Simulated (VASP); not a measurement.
Mg2BeSeO2: single point with PBE

The system is Mg2BeSeO2.

```
Mg Be Se O
1.0
     2.50605   -4.17209    0.00000
     2.50605    4.17209    0.00000
     0.00000    0.00000    4.03707
Mg Be Se O
2 1 1 2
Direct
  0.66418 0.33582 0.00000
  0.33582 0.66418 0.00000
  0.50000 0.50000 0.50000
  0.00000 0.00000 0.00000
  0.50000 0.00000 0.50000
  0.00000 0.50000 0.50000
```

The cell was generated, and may not be a known phase.

* Program: VASP 6.6.1
* Task: single point
* Functional: PBE
* Potentials or basis: VASP PAW PBE potentials, release 64 (Mg, Be, Se, O)
* Cutoff: 600 eV
* k mesh: 4 × 4 × 4
* Occupations: gaussian, width 0.1 eV
* Spin: no spin polarisation

* Pressure: -5.2 GPa
* Largest force: 2.638 eV/Å
* Band gap on the k mesh: zero (bands 12 and 13 overlap by 0.28 eV)

Forces in eV/Å, atoms in the order of the input:
```
Mg   0.000 -2.638  0.000
Mg   0.000  2.638  0.000
Be   0.000  0.000  0.000
Se   0.000  0.000  0.000
O    0.000  0.000  0.000
O    0.000  0.000  0.000
```

Stress tensor (GPa, compression positive):
```
-10.01   0.00   0.00
  0.00   0.35   0.00
  0.00   0.00  -5.96
```

Levels at points of the mesh, in eV from the Fermi level:
```csv
k point,band 8,band 9,band 10,band 11,band 12,band 13,band 14,band 15,band 16,band 17
"(0.00, 0.00, 0.00)",-3.13,-1.92,-0.88,-0.47,0.03,0.38,2.10,2.45,3.65,5.39
"(0.50, 0.00, 0.00)",-2.77,-2.28,-1.58,-0.51,-0.10,1.31,1.56,1.90,3.48,5.57
"(0.50, 0.50, 0.00)",-2.78,-1.99,-1.75,-1.19,-0.39,0.33,2.08,2.84,5.05,6.24
"(0.00, 0.00, 0.50)",-2.70,-2.63,-2.51,-2.28,-1.19,0.33,0.41,4.68,4.77,5.24
"(0.50, 0.00, 0.50)",-3.47,-2.57,-1.66,-0.60,-0.20,0.65,1.84,4.18,4.49,6.22
"(0.50, 0.50, 0.50)",-2.37,-1.66,-0.97,-0.34,0.27,0.35,2.15,2.78,3.13,6.79
```

It used 79 s of CPU time on 1 thread of Intel Xeon 8481C (shared host).

Caveat: the k points lie up to 0.39 Å⁻¹ apart; semilocal functionals underestimate gaps, and a narrow one can read as zero; forces of over 1 eV/Å act on the atoms, so gaps and moduli don't describe the material at rest.
